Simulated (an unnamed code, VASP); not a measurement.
# Cu: VASP beside the unnamed code

File INCAR:

```
  ALGO = Fast
  EDIFF = 1E-7
  EDIFFG = -0.04
  ENCUT = 600
  GGA = PE
  IBRION = 2
  ISIF = 3
  ISMEAR = 0
  LASPH = T
  LCHARG = F
  LREAL = F
  LWAVE = F
  NELM = 60
  NSW = 90
  PREC = Accurate
  SIGMA = 0.1
```

The input KPOINTS:

```
k-points
0
Gamma
  6 6 6
```

Contents of POSCAR:

```
Cu
1.0
    2.8992253600      0.0000000000      0.0000000000
    0.0000000000      2.8992253600      0.0000000000
    0.0000000000      0.0000000000      2.9190080300
Cu
2
Direct
    0.0000000000      0.5000000000      0.7479204000
    0.5000000000      0.0000000000      0.2520796000
```

Input for the unnamed code:

```yaml
crystal:
  lattice:
    - [2.89922536, 0.0, 0.0]
    - [0.0, 2.89922536, 0.0]
    - [0.0, 0.0, 2.91900803]
  atoms:
    - { symbol: Cu, position: [0.0, 0.5, 0.7479204] }
    - { symbol: Cu, position: [0.5, 0.0, 0.2520796] }
basis:
  ecutwfc: 420
kpoints:
  mp_grid: { grid: [6, 6, 6] }
hamiltonian:
  xc: pbe
scf:
  occupations: { method: gaussian, width: 0.1 }
  lower_state_search: "off"
output:
  forces: true
  stress: true
  eigenvalues: true
relax:
  adjacent_minimum: "off"
  f_tol: 0.04
  max_steps: 70
  cell: { stress_tol: 0.4 }
```

Alike in both runs: task relaxation of cell and atoms; functional PBE; k mesh 6 × 6 × 6; occupations gaussian, width 0.1 eV; no spin polarisation.

```csv
,VASP,unnamed code
version,VASP 6.6.1,unnamed code
potentials or method,"VASP PAW PBE potentials, release 64 (Cu)","scalar-relativistic, plane waves, PAW"
plane-wave cutoff (eV),600,420
valence electrons in the cell,22,38
```

VASP gave:

| Property | Result |
| --- | --- |
| gap on the k mesh at the Fermi level, each at its own relaxed structure (eV) | none |
| relaxed volume (Å³/atom) | 12.03 |
| relaxed length of the cell vector where the two differ most in proportion (Å) | 2.899 |

**Question.** Estimate the unnamed code's values.

**Answer.** gap on the k mesh at the Fermi level, each at its own relaxed structure (eV): none; relaxed volume (Å³/atom): 11.97; relaxed length of the cell vector where the two differ most in proportion (Å): 2.893.

A gap of «none» marks a metal or a gap that the smearing closes. VASP's potentials hold 22 valence electrons a cell and the unnamed code's 38, so a difference there can come from the potentials and not from the codes.

The k mesh is coarse, so the values compare programs but aren't converged.

How long it took:

- unnamed code: 9.8 s of wall time on 1 thread of an Arm Neoverse N1, started by `dft run input.yaml --threads 1 --pin off --max-ram 2560MiB --backend cpu --events-out ev --progress --plain --runs-dir out`.

Each time is that of a single run on a host shared with other jobs, which can slow it. The unnamed code's time covers its whole relaxation, of 4 steps. The unnamed code was a development build. These times show the scale of the cost.
